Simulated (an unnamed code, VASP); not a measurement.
## Ge4H: VASP beside the unnamed code

```
CELL_PARAMETERS angstrom
4.03036 0.00000 0.00000
0.00000 4.03036 0.00000
0.00000 0.00000 21.64166
ATOMIC_POSITIONS crystal
Ge 0.00000 0.50000 0.18483
Ge 0.00000 0.00000 0.25067
Ge 0.50000 0.00000 0.31966
Ge 0.50000 0.50000 0.38544
H 0.62500 0.87500 0.50096
```

Alike in both runs: task single point; functional PBE; dispersion D3(BJ); k mesh 7 × 7 × 1; occupations gaussian, width 0.1 eV; no spin polarisation.

|  | VASP | unnamed code |
| --- | --- | --- |
| version | VASP 6.6.1 | unnamed code |
| potentials or method | VASP PAW PBE potentials, release 64 (Ge_d, H) | scalar-relativistic, plane waves, PAW |
| plane-wave cutoff (eV) | 520 | 420 |
| valence electrons in the cell | 57 | 57 |

```tsv
	VASP	unnamed code	unnamed code less VASP
gap on the k mesh at the Fermi level (eV)	none	none	-
rms of the force components (eV/Å)	0.413	0.412	-0.0003
```

Atom by atom the forces differ by 0.001 eV/Å (rms over components). A gap of «none» marks a metal or a gap that the smearing closes.

How long it took:

|  | VASP | unnamed code |
| --- | --- | --- |
| wall time | not given | 28 s |
| run on | 1 core | 1 thread |
| processor | Intel Xeon 8259CL | Arm Neoverse V2 |
| launch command | `mpirun -np 1 vasp_std > vasp.out` | `dft run input.yaml --threads 1 --pin off --max-ram 3072MiB --backend cpu --events-out ev --progress --plain --runs-dir out` |

Each run was timed once on a host shared with other jobs, which can slow it. A time includes anything else that the run computed. The unnamed code was a development build.
